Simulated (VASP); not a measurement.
Wanted: the native input for a VASP 6.6.1 run.

```
Task                   : single point
Functional             : PBE
Potentials or basis    : VASP PAW PBE potentials, release 64 (Li_sv, Ge_d, Br)
Cutoff                 : 520 eV
k mesh                 : 4 × 4 × 6
Occupations            : gaussian, width 0.01 eV
Spin                   : no spin polarisation
Dipole correction      : no
Further INCAR settings : ALGO = Normal; EDIFF = 1e-07; NBANDS = 49
```

The structure of LiGeBr3 lies in POSCAR:

```
LiGeBr3
1.0
    7.5555527626      0.0000000000      0.0000000000
    0.0000000000      7.5555527626      0.0000000000
    0.0000000000      0.0000000000      5.3716865907
Li Ge Br
2 2 6
Direct
    0.0000000000      0.5000000000      0.5000000000
    0.5000000000      0.0000000000      0.5000000000
    0.5000000000      0.5000000000      0.0000000000
    0.0000000000      0.0000000000      0.0000000000
    0.8354713206      0.3354713206      0.0000000000
    0.6645286794      0.8354713206      0.0000000000
    0.5000000000      0.5000000000      0.5000000000
    0.1645286794      0.6645286794      0.0000000000
    0.3354713206      0.1645286794      0.0000000000
    0.0000000000      0.0000000000      0.5000000000
```

One way to write it, as run:

INCAR

```
PREC     = Accurate       # precision mode
ENCUT    = 520            # plane-wave cutoff, eV
EDIFF    = 1E-7           # SCF threshold, eV
ISMEAR   = 0              # smearing method
SIGMA    = 0.01           # smearing width, eV
LREAL    = False          # projectors in reciprocal space
LASPH    = True           # aspherical terms in the spheres
NELM     = 60             # most SCF steps
ALGO     = Normal         # electronic algorithm
ISIF     = 2              # what is computed and relaxed
LWAVE    = False          # write WAVECAR
LCHARG   = False          # write CHGCAR
GGA      = PE             # functional
NBANDS   = 49             # bands
```

KPOINTS

```
Automatic mesh
0
Gamma
  4 4 6
```

Potentials or basis: VASP PAW PBE potentials, release 64 (Li_sv, Ge_d, Br).

Run with:

```console
$ cat potpaw_PBE.64/Li_sv/POTCAR potpaw_PBE.64/Ge_d/POTCAR potpaw_PBE.64/Br/POTCAR > POTCAR
$ mpirun -np 1 vasp_std > vasp.out
```

It gave:

```json
{"Band gap on the k mesh": "0.99 eV"}
```

Run time: 7.1 min on 1 thread of Intel(R) Xeon(R) Platinum 8488C (Sapphire Rapids), with other jobs on the host, peak memory 0.53 GiB.
